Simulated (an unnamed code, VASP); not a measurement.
One calculation of AlNi, two programs

```
Ni Al
1.0
     1.93869   -1.95319    0.00000
     1.93869    1.95319    0.00000
     0.00000    0.00000    3.09943
Ni Al
1 1
Direct
  0.50000 0.50000 0.50000
  0.00000 0.00000 0.00000
```

Alike in both runs: task single point; functional PBEsol; k mesh 8 × 8 × 7; occupations fermi-dirac, width 0.05 eV; collinear spin; fixed moment 0.2 μB.

```csv
,VASP,unnamed code
version,VASP 6.6.1,unnamed code
potentials or method,"VASP PAW PBE potentials, release 64 (Ni_sv_GW, Al)",unnamed-code PAW
plane-wave cutoff (eV),690,420
valence electrons in the cell,21,21
```

The unnamed code gave:

```
pressure (GPa)                                                : 0.6
traceless stress, the component that is largest in VASP (GPa) : -4.00
net moment per atom (μB)                                      : 0.10
```

What did VASP give for the same quantities?

Pressure (GPa): -0.1; traceless stress, the component that is largest in VASP (GPa): -4.00; net moment per atom (μB): 0.10.

VASP's potentials were made for PBE, not for PBEsol. The functional is the same, so the differences come from potentials, cutoffs and numerics.

How long it took:

- unnamed code: 8.3 s of wall time on 2 threads of an AMD EPYC (Zen 3), started by `dft run input.yaml --threads 2 --pin off --max-ram 5632MiB --backend cpu --events-out ev --progress --plain --runs-dir out`.

Each time is that of a single run on a shared host, so it is rough. A time includes anything else that the run computed. The unnamed code was a development build.
